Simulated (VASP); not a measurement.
# AlOs (R3m) in VASP: single point with LDA

Aim: the single point of AlOs with LDA.

Everything below comes from runs of VASP 6.6.1. Logs are shortened: lines on timing, memory, paths and dates and some standing lists are left out, and cuts for length are marked.

## 1. The cell of the first run

Symmetry: R3m, No. 160, trigonal system. The conventional cell has a = 4.240 Å, b = 4.240 Å, c = 5.193 Å, α = 90.00°, β = 90.00°, γ = 120.00°. Within 2.0 Å of Al (site symmetry 3m) lie 1 Os at 1.51 Å. Os (site symmetry 3m) has 1 Al at 1.51 Å within 2.0 Å.

## 2. Single point, LDA (shortest bond scaled by 0.58)

The input, INCAR:

```
  PREC = Accurate
  ENCUT = 560
  EDIFF = 1E-6
  ISMEAR = -1
  SIGMA = 0.05
  LREAL = False
  LASPH = True
  NELM = 120
  ALGO = Normal
  ISIF = 2
  LWAVE = False
  LCHARG = True
  LELF = True
  LVHAR = True
  NBANDS = 16
  GGA_COMPAT = False
```

The input, KPOINTS:

```
regular mesh
0
Gamma
  10 10 10
```

The input, POSCAR:

```
AlOs
1.0
    2.9979119800      0.0000000000      0.0000000000
    0.0000000000      2.9979119800      0.0000000000
    0.0000000000      0.0000000000      2.9979119800
Al Os
1 1
Direct
   -0.1050000000     -0.1050000000     -0.1050000000
    0.6050000000      0.6050000000      0.6050000000
```

Potentials or basis: VASP PAW LDA potentials, release 64 (Al, Os_sv_GW).

Command:

```bash
> cat potpaw_LDA.64/Al/POTCAR potpaw_LDA.64/Os_sv_GW/POTCAR > POTCAR
> mpirun -np 1 vasp_std > vasp.out
```

OUTCAR:

```text
PREC = Accurate
   ENCUT = 560
   EDIFF = 1E-6
   ISMEAR = -1
   LREAL = False
   LASPH = True
   NELM = 120
   ISIF = 2

 ion  position               nearest neighbor table
   1  0.895  0.895  0.895-   2 1.51   2 2.46   2 2.46   2 2.46   2 3.13   2 3.13   2 3.13
   2  0.605  0.605  0.605-   1 1.51   1 2.46   1 2.46   1 2.46   1 3.13   1 3.13   1 3.13

 -----------------------------------------------------------------------------
|                                                                             |
|           W    W    AA    RRRRR   N    N  II  N    N   GGGG   !!!           |
|           W    W   A  A   R    R  NN   N  II  NN   N  G    G  !!!           |
|           W    W  A    A  R    R  N N  N  II  N N  N  G       !!!           |
|           W WW W  AAAAAA  RRRRR   N  N N  II  N  N N  G  GGG   !            |
|           WW  WW  A    A  R   R   N   NN  II  N   NN  G    G                |
|           W    W  A    A  R    R  N    N  II  N    N   GGGG   !!!           |
|                                                                             |
|     The distance between some ions is very small. Please check the          |
|     nearest-neighbor list in the OUTCAR file.                               |
|     I HOPE YOU KNOW WHAT YOU ARE DOING!                                     |
|                                                                             |
 -----------------------------------------------------------------------------

  LATTYP: Found a simple cubic cell.
 ALAT       =     2.9979119800

  Lattice vectors:

 A1 = (   2.9979119800,   0.0000000000,   0.0000000000)
 A2 = (   0.0000000000,   2.9979119800,   0.0000000000)
 A3 = (   0.0000000000,   0.0000000000,   2.9979119800)

Analysis of symmetry for initial positions (statically):
=====================================================================
 Subroutine PRICEL returns:
 Original cell was already a primitive cell.

 Routine SETGRP: Setting up the symmetry group for a
 simple cubic supercell.

 Subroutine GETGRP returns: Found  6 space group operations
 (whereof  6 operations were pure point group operations)
 out of a pool of 48 trial point group operations.

The static configuration has the point symmetry C_3v.

Analysis of symmetry for dynamics (positions and initial velocities):
=====================================================================
 Subroutine PRICEL returns:
 Original cell was already a primitive cell.

 Routine SETGRP: Setting up the symmetry group for a
 simple cubic supercell.

 Subroutine GETGRP returns: Found  6 space group operations
 (whereof  6 operations were pure point group operations)
 out of a pool of 48 trial point group operations.

The dynamic configuration has the point symmetry C_3v.

 Subroutine INISYM returns: Found  6 space group operations
[... 104 lines left out ...]
   ISYM   =      2    0-nonsym 1-usesym 2-fastsym
   POTIM  = 0.5000    time-step for ionic-motion
   TEBEG  =    0.0;   TEEND  =   0.0 temperature during run
   PSTRESS=    0.0 pullay stress
   NELECT =      19.0000    total number of electrons
   NUPDOWN=      -1.0000    fix difference up-down
   EMIN   =  10.00;   EMAX   =-10.00  energy-range for DOS
   EFERMI =   0.00;   METHOD = LEGACY
   ISMEAR =    -1;   SIGMA  =   0.05  broadening in eV -4-tet -1-fermi 0-gaus
   EFERMI_NEDOS =   21; number of points for ismear=-14 and -15
   IALGO  =     38    algorithm
   IMIX   =      4    mixing-type and parameters
     AMIX     =   0.40;   BMIX     =  1.00
     AMIX_MAG =   1.60;   BMIX_MAG =  1.00
  volume/ion in A,a.u.               =      13.47        90.91
  Fermi-wavevector in a.u.,A,eV,Ry     =   1.457160  2.753633 28.889446  2.123314
  Thomas-Fermi vector in A             =   2.573994
   LORBIT       =      0    0 simple, 1 ext, 2 COOP (PROOUT), +10 PAW based schemes
   GGA     = CA    functional components
   LHFCALC =     F    Hartree Fock is set to
   AEXX    =    0.0000 exact exchange contribution
   IVDW    =     0    specifies the selected vdW correction
   LEPSILON=     F    determine dielectric tensor
   LRPA    =     F    only Hartree local field effects (RPA)
 non-spin polarized calculation
  energy-cutoff  :      560.00
  volume of cell :       26.94
 maximum number of plane-waves:       840
   NGX = 11   NGY = 11   NGZ = 11

 number of electron      19.0000002 magnetization

 Free energy of the ion-electron system (eV)
  ---------------------------------------------------
  ext. energy  EPLUGINS =         0.00000000
  ---------------------------------------------------
  free energy    TOTEN  =        -2.31092959 eV

  energy without entropy =       -2.29068452  energy(sigma->0) =       -2.30080706

 E-fermi :  10.3481     XC(G=0): -12.7365

 val. band max:       10.3414764311   @ k =   0.1000   0.0000   0.0000
 cond. band min:      10.3523538883   @ k =   0.5000   0.5000   0.4000
 fundamental gap:      0.0108774572
 Fermi energy:        10.3480926713

 k-point     1 :       0.0000    0.0000    0.0000
  band No.  band energies     occupation
      1     -74.1988      2.00000
      2     -34.6217      2.00000
      3     -33.7475      2.00000
      4     -33.7475      2.00000
      5       0.4851      2.00000
      6       5.1277      2.00000
[... 433 lines left out ...]
      3     -33.8826      2.00000
      4     -33.7705      2.00000
      5       3.7133      2.00000
      6       5.3091      2.00000
[... 8 lines left out ...]
     15      24.6137      0.00000
     16      25.9387      0.00000

 [... further k-points ...]

------------------------ aborting loop because EDIFF is reached ----------------------------------------

  FORCE on cell =-STRESS in cart. coord.  units (eV):
  Direction    XX          YY          ZZ          XY          YZ          ZX
  --------------------------------------------------------------------------------------
  -------------------------------------------------------------------------------------
  Total       28.8995624     28.8995624     28.8995624     28.4774463     28.4774463     28.4774463
  in kB     1718.4829026   1718.4829026   1718.4829026   1693.3822053   1693.3822053   1693.3822053
  external PRESSURE =    1718.4829026 kB  Pullay stress =       0.0000000 kB

 VOLUME and BASIS-vectors are now :
 -----------------------------------------------------------------------------
  energy-cutoff  :      560.00
  volume of cell :       26.94
      direct lattice vectors                 reciprocal lattice vectors
     2.997911980  0.000000000  0.000000000     0.333565497  0.000000000  0.000000000
     0.000000000  2.997911980  0.000000000     0.000000000  0.333565497  0.000000000
     0.000000000  0.000000000  2.997911980     0.000000000  0.000000000  0.333565497

 POSITION                                       TOTAL-FORCE (eV/Angst)
 -----------------------------------------------------------------------------------
      2.68313      2.68313      2.68313        34.265027     34.265027     34.265027
      1.81374      1.81374      1.81374       -34.265027    -34.265027    -34.265027
 -----------------------------------------------------------------------------------
    total drift:                               -0.000691     -0.000691     -0.000692

  FREE ENERGIE OF THE ION-ELECTRON SYSTEM (eV)
  ---------------------------------------------------
  free  energy   TOTEN  =        -2.3109295948 eV

  energy  without entropy=       -2.2906845196  energy(sigma->0) =       -2.30080706
```

Run time: 22 s. Hardware: 1 thread of AMD EPYC 9R45 (Zen 5), shared host; peak memory 0.15 GiB.

Results:

```yaml
Free_energy: -2.3109 eV
Pressure: 171.8 GPa
Largest_force: 59.349 eV/Å
Band_gap_on_the_k_mesh: zero (an odd number of electrons rules out a gap without spin polarisation)
```

Forces in eV/Å, atoms in the order of the input:
```
Al   34.265  34.265  34.265
Os  -34.265 -34.265 -34.265
```

Caveat: the cell differs from its parent crystal (shortest bond scaled by 0.58); atoms lie so close that the PAW spheres overlap strongly, which falsifies energies and pressures; the cell stands under pressure; spin-orbit coupling is left out, which moves the levels of the heavy elements; forces of over 1 eV/Å act on the atoms, so gaps and moduli don't describe the material at rest.
